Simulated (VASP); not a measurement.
# InSe (C2/m) in VASP: a series of runs

Aim: see how the results for InSe move with the level of theory and the settings. Levels: PBE-based screened hybrid with 25 % exact exchange, PBEsol-based screened hybrid with 25 % exact exchange, LDA. Tasks: single point.

Everything below comes from runs of VASP 6.6.1. Logs are shortened: lines on timing, memory, paths and dates and some standing lists are left out, and cuts for length are marked.

### 1 The cell of the first run

Symmetry: C2/m, No. 12, monoclinic system. Conventional cell: a = 11.653 Å, b = 4.109 Å, c = 5.073 Å, α = 90.00°, β = 109.86°, γ = 90.00°. In (site symmetry m) has 3 Se at 2.68 to 2.69 Å and 1 In at 2.80 Å within 3.5 Å. Within 4.2 Å of Se (site symmetry m) lie 7 In at 2.68 to 4.18 Å and 7 Se at 3.55 to 4.11 Å.

### 2 Single point, PBE-based screened hybrid with 25 % exact exchange

File POSCAR:

```
InSe
1.0
    5.8263928781     -2.0546489550      0.0000000000
    5.8263928781      2.0546489550      0.0000000000
   -1.7232330140      0.0000000000      4.7713478577
In Se
2 2
Direct
    0.8882032500      0.8882032500      0.0468413600
    0.1117967500      0.1117967500      0.9531586400
    0.6609275900      0.6609275900      0.6689556200
    0.3390724100      0.3390724100      0.3310443800
```

File INCAR.step1:

```
PREC = Accurate
ENCUT = 520
EDIFF = 1E-5
ISMEAR = -1
SIGMA = 0.05
LREAL = False
LASPH = True
NELM = 80
ALGO = Normal
ISIF = 2
LWAVE = True
LCHARG = False
NBANDS = 27
GGA = PE
KPAR = 2
```

File INCAR.step2:

```
PREC = Accurate
ENCUT = 520
EDIFF = 1E-7
ISMEAR = -1
SIGMA = 0.05
LREAL = False
LASPH = True
NELM = 80
ALGO = Normal
ISIF = 2
LWAVE = False
LCHARG = False
GGA = PE
LHFCALC = True
AEXX = 0.25
HFSCREEN = 0.3
PRECFOCK = Normal
NBANDS = 27
ISTART = 1
KPAR = 2
```

File KPOINTS:

```
Automatic mesh
0
Gamma
  4 4 3
```

Potentials or basis: VASP PAW PBE potentials, release 64 (In_d, Se).

The run is started by

```bash
$ cat potpaw_PBE.64/In_d/POTCAR potpaw_PBE.64/Se/POTCAR > POTCAR
$ cp INCAR.step1 INCAR
$ mpirun -np 2 vasp_std > vasp.out
$ cp INCAR.step2 INCAR
$ mpirun -np 2 vasp_std > vasp.out
```

OUTCAR:

```text
PREC = Accurate
   ENCUT = 520
   EDIFF = 1E-7
   ISMEAR = -1
   LREAL = False
   LASPH = True
   NELM = 80
   ISIF = 2
   GGA = PE
   LHFCALC = True
   AEXX = 0.25
   HFSCREEN = 0.3
   PRECFOCK = Normal
   ISTART = 1

 ion  position               nearest neighbor table
   1  0.888  0.888  0.047-   4 2.68   4 2.68   3 2.69   2 2.80   2 3.71   2 3.71
   2  0.112  0.112  0.953-   3 2.68   3 2.68   4 2.69   1 2.80   1 3.71   1 3.71
   3  0.661  0.661  0.669-   2 2.68   2 2.68   1 2.69
   4  0.339  0.339  0.331-   1 2.68   1 2.68   2 2.69

  LATTYP: Found a base centered monoclinic cell.
 ALAT       =    11.6527857562
 B/A-ratio  =     0.3526451096
 C/A-ratio  =     0.4353462338
 COS(beta)  =    -0.3396874117

  Lattice vectors:

 A1 = (   5.8263928781,  -2.0546489550,   0.0000000000)
 A2 = (   5.8263928781,   2.0546489550,   0.0000000000)
 A3 = (  -1.7232330140,   0.0000000000,   4.7713478577)

Analysis of symmetry for initial positions (statically):
=====================================================================
 Subroutine PRICEL returns:
 Original cell was already a primitive cell.

 Routine SETGRP: Setting up the symmetry group for a
 base centered monoclinic supercell.

 Subroutine GETGRP returns: Found  4 space group operations
 (whereof  4 operations were pure point group operations)
 out of a pool of  4 trial point group operations.

The static configuration has the point symmetry C_2h.

Analysis of symmetry for dynamics (positions and initial velocities):
=====================================================================
 Subroutine PRICEL returns:
 Original cell was already a primitive cell.

 Routine SETGRP: Setting up the symmetry group for a
 base centered monoclinic supercell.

 Subroutine GETGRP returns: Found  4 space group operations
 (whereof  4 operations were pure point group operations)
 out of a pool of  4 trial point group operations.

The dynamic configuration has the point symmetry C_2h.

 Subroutine INISYM returns: Found  4 space group operations
 (whereof  4 operations are pure point group operations),
 and found     1 'primitive' translations

----------------------------------------------------------------------------------------

                                     Primitive cell

  volume of cell :     114.2374

  direct lattice vectors                    reciprocal lattice vectors
     5.826392878 -2.054648955  0.000000000     0.085816389 -0.243350573  0.030993681
     5.826392878  2.054648955  0.000000000     0.085816389  0.243350573  0.030993681
    -1.723233014  0.000000000  4.771347858     0.000000000  0.000000000  0.209584384

  length of vectors
     6.178060885  6.178060885  5.072996393     0.259893367  0.259893367  0.209584384

  position of ions in fractional coordinates (direct lattice)
     0.888203250  0.888203250  0.046841360
     0.111796750  0.111796750  0.953158640
     0.660927590  0.660927590  0.668955620
     0.339072410  0.339072410  0.331044380

  ion indices of the primitive-cell ions
   primitive index   ion index
                 1           1
                 2           2
                 3           3
                 4           4

----------------------------------------------------------------------------------------

 KPOINTS: Automatic mesh

Automatic generation of k-mesh.
 Grid dimensions read from file:
 generate k-points for:    4    4    3

 Generating k-lattice:

  Cartesian coordinates                     Fractional coordinates (reciprocal lattice)
     0.021454097 -0.060837643  0.007748420     0.250000000  0.000000000  0.000000000
     0.021454097  0.060837643  0.007748420     0.000000000  0.250000000  0.000000000
     0.000000000  0.000000000  0.069861461     0.000000000  0.000000000  0.333333333

  Length of vectors
     0.064973342  0.064973342  0.069861461

  Shift w.r.t. Gamma in fractional coordinates (k-lattice)
     0.000000000  0.000000000  0.000000000

 Subroutine IBZKPT returns following result:
 ===========================================

 Found     17 irreducible k-points:

 Following reciprocal coordinates:
            Coordinates               Weight
  0.000000  0.000000  0.000000      1.000000
  0.250000  0.000000 -0.000000      4.000000
  0.500000  0.000000 -0.000000      2.000000
  0.250000  0.250000 -0.000000      2.000000
  0.500000  0.250000  0.000000      4.000000
 -0.250000  0.250000  0.000000      2.000000
[... 9 lines left out ...]
 -0.250000  0.500000  0.333333      4.000000
 -0.250000 -0.250000  0.333333      2.000000
   k-points           NKPTS =     17   k-points in BZ     NKDIM =     48   number of bands    NBANDS=     27
   number of dos      NEDOS =    301   number of ions     NIONS =      4
   total plane-waves  NPLWV =  92160
   dimension x,y,z NGX =    48 NGY =   48 NGZ =   40
   dimension x,y,z NGXF=    96 NGYF=   96 NGZF=   80
   ions per type =               2   2
   NGX,Y,Z   is equivalent  to a cutoff of  12.92, 12.92, 13.11 a.u.
   NGXF,Y,Z  is equivalent  to a cutoff of  25.83, 25.83, 26.22 a.u.
 SYSTEM =  unknown system
   PREC   = accura    normal or accurate (medium, high low for compatibility)
   ISTART =      1    job   : 0-new  1-cont  2-samecut
   ICHARG =      0    charge: 1-file 2-atom 10-const
   ISPIN  =      1    spin polarized calculation?
   LNONCOLLINEAR =      F non collinear calculations
   LSORBIT =      F    spin-orbit coupling
   LASPH  =      T    aspherical Exc in radial PAW
   ENCUT  =  520.0 eV  38.22 Ry    6.18 a.u.  11.49 11.49  9.43*2*pi/ulx,y,z
   NELM   =     80;   NELMIN=  2; NELMDL=  0     # of ELM steps
   EDIFF  = 0.1E-06   stopping-criterion for ELM
   LREAL  =      F    real-space projection
   EDIFFG = 0.1E-05   stopping-criterion for IOM
   NSW    =      0    number of steps for IOM
   IBRION =     -1    ionic relax: 0-MD 1-quasi-New 2-CG
   NFREE  =      0    steps in history (QN), initial steepest desc. (CG)
   ISIF   =      2    stress and relaxation
   ISYM   =      3    0-nonsym 1-usesym 2-fastsym
   POTIM  = 0.5000    time-step for ionic-motion
   TEBEG  =    0.0;   TEEND  =   0.0 temperature during run
   PSTRESS=    0.0 pullay stress
   NELECT =      38.0000    total number of electrons
   NUPDOWN=      -1.0000    fix difference up-down
   EMIN   =  10.00;   EMAX   =-10.00  energy-range for DOS
   EFERMI =   0.00;   METHOD = LEGACY
   ISMEAR =    -1;   SIGMA  =   0.05  broadening in eV -4-tet -1-fermi 0-gaus
   EFERMI_NEDOS =   21; number of points for ismear=-14 and -15
   IALGO  =     38    algorithm
   IMIX   =      1    mixing-type and parameters
     AMIX     =   0.40;   BMIX     =  1.00
     AMIX_MAG =   1.60;   BMIX_MAG =  1.00
  volume/ion in A,a.u.               =      28.56       192.73
  Fermi-wavevector in a.u.,A,eV,Ry     =   1.134314  2.143542 17.506177  1.286668
  Thomas-Fermi vector in A             =   2.271018
   LORBIT       =      0    0 simple, 1 ext, 2 COOP (PROOUT), +10 PAW based schemes
   GGA     = PE    functional components
   LHFCALC =     T    Hartree Fock is set to
   PRECFOCK=normal    Normal, Fast or Accurate (Low or Medium for compatibility)
   ENCUT4O =  -1.0   cutoff for four orbital integrals eV
   NKREDX  =     1    reduce k-point grid by
   NKREDY  =     1    reduce k-point grid by
   NKREDZ  =     1    reduce k-point grid by
   AEXX    =    0.2500 exact exchange contribution
   HFSCREEN=    0.3000 screening length (either q_TF or 0.3 A-1)
   HFSCREENC=   0.3000 screening length for correlation (either q_TF or 0.3 A-1)
   ENCUTFOCK=  -1.0 apply spherical cutoff to Coloumb kernel
   IVDW    =     0    specifies the selected vdW correction
   LEPSILON=     F    determine dielectric tensor
   LRPA    =     F    only Hartree local field effects (RPA)
 non-spin polarized calculation
  energy-cutoff  :      520.00
  volume of cell :      114.24
 maximum number of plane-waves:      3094
 NGX is ok and might be reduce to    48

 number of electron      38.0000006 magnetization

 Free energy of the ion-electron system (eV)
  ---------------------------------------------------
  ext. energy  EPLUGINS =         0.00000000
  ---------------------------------------------------
  free energy    TOTEN  =       -16.49921197 eV

  energy without entropy =      -16.49921196  energy(sigma->0) =      -16.49921196

 E-fermi :   4.5029     XC(G=0):  -7.7029

 val. band max:        3.5481342343   @ k =   0.5000   0.5000  -0.0000
 cond. band min:       5.4726194012   @ k =  -0.2500  -0.2500   0.3333
 fundamental gap:      1.9244851669
 Fermi energy:         4.5029186928

 k-point     1 :       0.0000    0.0000    0.0000
  band No.  band energies     occupation
      1     -12.5417      2.00000
      2     -12.4476      2.00000
      3     -12.2688      2.00000
      4     -12.2400      2.00000
      5     -12.2024      2.00000
      6     -12.1984      2.00000
[... 19 lines left out ...]
     26      11.1177      0.00000
     27      12.5601      0.00000

 k-point     2 :       0.2500    0.0000   -0.0000
  band No.  band energies     occupation
      1     -12.5304      2.00000
      2     -12.4431      2.00000
      3     -12.3807      2.00000
      4     -12.2430      2.00000
      5     -12.2105      2.00000
      6     -12.1765      2.00000
[... 19 lines left out ...]
     26      11.3491      0.00000
     27      12.2886      0.00000

 k-point     3 :       0.5000    0.0000   -0.0000
  band No.  band energies     occupation
      1     -12.5445      2.00000
      2     -12.4581      2.00000
      3     -12.4024      2.00000
      4     -12.2835      2.00000
      5     -12.1996      2.00000
      6     -12.1952      2.00000
[... 19 lines left out ...]
     26      11.0594      0.00000
     27      12.8998      0.00000

 k-point     4 :       0.2500    0.2500   -0.0000
  band No.  band energies     occupation
      1     -12.5238      2.00000
      2     -12.4371      2.00000
      3     -12.2972      2.00000
      4     -12.2450      2.00000
      5     -12.2154      2.00000
      6     -12.2097      2.00000
[... 19 lines left out ...]
     26      11.0701      0.00000
     27      12.6818      0.00000

 k-point     5 :       0.5000    0.2500    0.0000
  band No.  band energies     occupation
      1     -12.5327      2.00000
      2     -12.4230      2.00000
      3     -12.3351      2.00000
      4     -12.2921      2.00000
      5     -12.2420      2.00000
      6     -12.1807      2.00000
[... 19 lines left out ...]
     26      10.6508      0.00000
     27      11.0077      0.00000

 k-point     6 :      -0.2500    0.2500    0.0000
  band No.  band energies     occupation
      1     -12.5288      2.00000
      2     -12.4731      2.00000
      3     -12.4221      2.00000
      4     -12.2619      2.00000
      5     -12.2071      2.00000
      6     -12.1830      2.00000
[... 234 lines left out ...]
      1     -12.5320      2.00000
      2     -12.4986      2.00000
      3     -12.4219      2.00000
      4     -12.2681      2.00000
      5     -12.2037      2.00000
      6     -12.1769      2.00000
[... 19 lines left out ...]
     26      11.8556      0.00000
     27      12.0648      0.00000

 k-point    15 :       0.5000    0.5000    0.3333
  band No.  band energies     occupation
      1     -12.5141      2.00000
      2     -12.3983      2.00000
      3     -12.3252      2.00000
      4     -12.2969      2.00000
      5     -12.2312      2.00000
      6     -12.2046      2.00000
[... 19 lines left out ...]
     26      10.7115      0.00000
     27      11.4922      0.00000

 k-point    16 :      -0.2500    0.5000    0.3333
  band No.  band energies     occupation
      1     -12.5352      2.00000
      2     -12.4261      2.00000
      3     -12.3600      2.00000
      4     -12.2906      2.00000
      5     -12.2433      2.00000
      6     -12.1788      2.00000
[... 19 lines left out ...]
     26      11.1965      0.00000
     27      12.1011      0.00000

 k-point    17 :      -0.2500   -0.2500    0.3333
  band No.  band energies     occupation
      1     -12.5270      2.00000
      2     -12.4396      2.00000
      3     -12.2991      2.00000
      4     -12.2415      2.00000
      5     -12.2214      2.00000
      6     -12.2130      2.00000
[... 19 lines left out ...]
     26      11.5207      0.00000
     27      12.5258      0.00000

------------------------ aborting loop because EDIFF is reached ----------------------------------------

  FORCE on cell =-STRESS in cart. coord.  units (eV):
  Direction    XX          YY          ZZ          XY          YZ          ZX
  --------------------------------------------------------------------------------------
  -------------------------------------------------------------------------------------
  Total       -0.2078288      0.0203665     -0.0693596      0.0000000      0.0000000     -0.0464955
  in kB       -2.9147943      0.2856395     -0.9727673      0.0000000      0.0000000     -0.6520985
  external PRESSURE =      -1.2006407 kB  Pullay stress =       0.0000000 kB

 VOLUME and BASIS-vectors are now :
 -----------------------------------------------------------------------------
  energy-cutoff  :      520.00
  volume of cell :      114.24
      direct lattice vectors                 reciprocal lattice vectors
     5.826392878 -2.054648955  0.000000000     0.085816389 -0.243350573  0.030993681
     5.826392878  2.054648955  0.000000000     0.085816389  0.243350573  0.030993681
    -1.723233014  0.000000000  4.771347858     0.000000000  0.000000000  0.209584384

 POSITION                                       TOTAL-FORCE (eV/Angst)
 -----------------------------------------------------------------------------------
     10.26932      0.00000      0.22350        -0.088919      0.000000      0.002442
     -0.33977      0.00000      4.54785         0.088919      0.000000     -0.002442
      6.54888      0.00000      3.19182         0.020021      0.000000      0.065819
      3.38067      0.00000      1.57953        -0.020021      0.000000     -0.065819
 -----------------------------------------------------------------------------------
    total drift:                                0.000000     -0.000000     -0.000000

  FREE ENERGIE OF THE ION-ELECTRON SYSTEM (eV)
  ---------------------------------------------------
  free  energy   TOTEN  =       -16.4992119654 eV

  energy  without entropy=      -16.4992119646  energy(sigma->0) =      -16.49921196
```

Wall time 56 min (2 MPI ranks of Intel Xeon Platinum 8488C (Sapphire Rapids), shared host); peak memory 0.45 GiB.

What came out:

```
Free energy            : -16.4992 eV
Pressure               : -0.1 GPa
Largest force          : 0.089 eV/Å
Band gap on the k mesh : 1.92 eV (least direct gap 1.97 eV)
```

Forces in eV/Å, atoms in the order of the input:
```
In  -0.089  0.000  0.002
In   0.089  0.000 -0.002
Se   0.020  0.000  0.066
Se  -0.020  0.000 -0.066
```

Levels at points of the mesh, in eV from the valence-band top:
| k point | band 15 | band 16 | band 17 | band 18 | band 19 | band 20 | band 21 | band 22 | band 23 | band 24 |
| --- | --- | --- | --- | --- | --- | --- | --- | --- | --- | --- |
| (0.00, 0.00, 0.00) | -3.80 | -2.33 | -2.12 | -1.43 | -1.22 | 3.36 | 3.57 | 4.31 | 5.57 | 6.17 |
| (0.50, 0.00, 0.00) | -2.58 | -2.33 | -1.95 | -1.61 | -1.21 | 2.23 | 3.05 | 4.31 | 4.34 | 5.13 |
| (0.50, 0.50, 0.00) | -2.53 | -2.46 | -1.28 | -0.76 | 0.00 | 2.10 | 3.25 | 4.05 | 4.66 | 6.42 |

Caveat: the k points lie up to 0.44 Å⁻¹ apart; the PAW data sets were made with another functional, which shifts forces and pressure a little; spin-orbit coupling is left out, which moves the levels of the heavy elements.

### 3 Single point, PBEsol-based screened hybrid with 25 % exact exchange

POSCAR is that of step 2.

File INCAR.step1:

```
PREC = Accurate
ENCUT = 520
EDIFF = 1E-5
ISMEAR = -1
SIGMA = 0.05
LREAL = F
LASPH = T
NELM = 100
ALGO = Normal
ISIF = 2
LWAVE = T
LCHARG = F
GGA = PE
NBANDS = 27
KPAR = 2
```

File INCAR.step2:

```
PREC = Accurate
ENCUT = 520
EDIFF = 1E-6
ISMEAR = -1
SIGMA = 0.05
LREAL = F
LASPH = T
NELM = 100
ALGO = Normal
ISIF = 2
LWAVE = F
LCHARG = F
GGA = PS
LHFCALC = T
AEXX = 0.25
HFSCREEN = 0.207
PRECFOCK = Normal
ISTART = 1
NBANDS = 27
KPAR = 2
```

File KPOINTS:

```
regular mesh
0
Gamma
  4 4 3
```

Potentials or basis: VASP PAW PBE potentials, release 64 (In_d, Se).

The run is started by

```bash
$ cat potpaw_PBE.64/In_d/POTCAR potpaw_PBE.64/Se/POTCAR > POTCAR
$ cp INCAR.step1 INCAR
$ mpirun -np 2 vasp_std > vasp.out
$ cp INCAR.step2 INCAR
$ mpirun -np 2 vasp_std > vasp.out
```

Run time: 45 min. Hardware: 2 MPI ranks of Intel Xeon Platinum 8488C (Sapphire Rapids), shared host; peak memory 0.45 GiB.

It converged, with:

```yaml
Free_energy: -18.0397 eV
Pressure: -2.2 GPa
Largest_force: 0.216 eV/Å
Band_gap_on_the_k_mesh: 2.00 eV (least direct gap 2.04 eV)
```

Forces on the atoms (eV/Å):
```
In  -0.149  0.000  0.019
In   0.149  0.000 -0.019
Se   0.019  0.000  0.216
Se  -0.019  0.000 -0.216
```

Stress tensor (GPa, compression positive):
```
-2.59  0.00 -0.09
 0.00 -2.05  0.00
-0.09  0.00 -1.99
```

Levels at points of the mesh, in eV from the valence-band top:
| k point | band 17 | band 18 | band 19 | band 20 | band 21 | band 22 |
| --- | --- | --- | --- | --- | --- | --- |
| (0.00, 0.00, 0.00) | -2.16 | -1.48 | -1.25 | 3.50 | 3.69 | 4.40 |
| (0.50, 0.00, 0.00) | -1.99 | -1.65 | -1.24 | 2.32 | 3.16 | 4.42 |
| (0.50, 0.50, 0.00) | -1.31 | -0.77 | 0.00 | 2.18 | 3.34 | 4.15 |

Caveat: the k points lie up to 0.44 Å⁻¹ apart; the PAW data sets were made with another functional, which shifts forces and pressure a little; spin-orbit coupling is left out, which moves the levels of the heavy elements.

### 4 Single point, LDA (26.85 Å³/atom)

This run uses another cell than the first one, of 26.85 Å³/atom.

File INCAR:

```
SYSTEM = InSe
ALGO = Normal ; EDIFF = 1E-7
ENCUT = 520 ; GGA = CA
ISIF = 2 ; ISMEAR = -1
LASPH = .TRUE. ; LCHARG = .FALSE.
LREAL = .FALSE. ; LWAVE = .FALSE.
NBANDS = 27 ; NELM = 100
PREC = Accurate ; SIGMA = 0.05
```

File KPOINTS:

```
k-points
0
G
  7 7 6
  0 0 0
```

File POSCAR:

```
InSe
1.0
    5.7074535273     -2.0127055746      0.0000000000
    5.7074535273      2.0127055746      0.0000000000
   -1.6880551226      0.0000000000      4.6739460813
In Se
2 2
Direct
    0.8882032500      0.8882032500      0.0468413600
    0.1117967500      0.1117967500      0.9531586400
    0.6609275900      0.6609275900      0.6689556200
    0.3390724100      0.3390724100      0.3310443800
```

Potentials or basis: VASP PAW LDA potentials, release 64 (In_d, Se).

The run is started by

```bash
$ cat potpaw_LDA.64/In_d/POTCAR potpaw_LDA.64/Se/POTCAR > POTCAR
$ mpirun -np 1 vasp_std > vasp.out
```

Run time: 6.8 min. Hardware: 1 thread of Oxide Virtual Turin-like, shared host; peak memory 0.35 GiB.

It converged, with:

```yaml
Free_energy: -16.5791 eV
Pressure: 0.6 GPa
Largest_force: 0.436 eV/Å
Band_gap_on_the_k_mesh: 1.11 eV (least direct gap 1.27 eV)
```

Forces in eV/Å, atoms in the order of the input:
```
In   0.226  0.000 -0.055
In  -0.226  0.000  0.055
Se   0.031  0.000 -0.435
Se  -0.031  0.000  0.435
```

Stress tensor (GPa, compression positive):
```
0.46 0.00 0.16
0.00 0.83 0.00
0.16 0.00 0.47
```

Levels at points of the mesh, in eV from the valence-band top:
| k point | band 15 | band 16 | band 17 | band 18 | band 19 | band 20 | band 21 | band 22 | band 23 | band 24 |
| --- | --- | --- | --- | --- | --- | --- | --- | --- | --- | --- |
| (0.00, 0.00, 0.00) | -3.87 | -2.45 | -2.11 | -1.48 | -1.20 | 2.76 | 3.02 | 3.62 | 4.91 | 5.48 |
| (0.00, 0.00, 0.50) | -2.34 | -1.88 | -1.58 | -1.11 | -0.39 | 1.11 | 2.07 | 3.64 | 3.87 | 6.40 |

Caveat: spin-orbit coupling is left out, which moves the levels of the heavy elements. A k mesh can miss the band edges.

(Part 1 of 2 ends here.)
